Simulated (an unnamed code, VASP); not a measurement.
**In2O3: VASP beside the unnamed code**

```xyz
5
Lattice="3.4537 0.0000 0.0000 -1.7268 2.9910 0.0000 0.0000 0.0000 6.1568" Properties=species:S:1:pos:R:3 pbc="T T T"
In    0.0000    1.9940    1.4596
In    1.7268    0.9970    4.6971
O     0.0000    0.0000    0.0000
O     0.0000    1.9940    4.0280
O     1.7268    0.9970    2.1288
```

Alike in both runs: task single point; functional r2SCAN; k mesh 9 × 9 × 4; no spin polarisation.

|  | VASP | unnamed code |
| --- | --- | --- |
| version | VASP 6.6.1 | unnamed code |
| potentials or method | VASP PAW PBE potentials, release 64 (In_d, O) | plane waves, PAW |
| plane-wave cutoff (eV) | 520 | 500 |
| occupations | gaussian, width 0.01 eV | fixed |
| valence electrons in the cell | 44 | 44 |

|  | VASP | unnamed code | unnamed code less VASP |
| --- | --- | --- | --- |
| gap on the k mesh at the Fermi level (eV) | 1.12 | 1.12 | +0.002 |
| pressure (GPa) | -4.1 | -5.0 | -0.92 |
| traceless stress, the component that is largest in VASP (GPa) | 1.05 | 1.43 | +0.378 |
| rms of the force components (eV/Å) | 0.060 | 0.068 | +0.0084 |

VASP's potentials were made for PBE, not for r2SCAN. Atom by atom the forces differ by 0.009 eV/Å (rms over components).

Run times:

- unnamed code: 6 s of wall time on 2 threads of an Arm Neoverse V1, started by `dft run input.yaml --threads 2 --pin off --max-ram 3686MiB --backend cpu --events-out ev --progress --plain --runs-dir out`.

Each time is that of a single run on a host shared with other jobs, which can slow it. A run may also have computed things that aren't shown. The unnamed code was a development build.
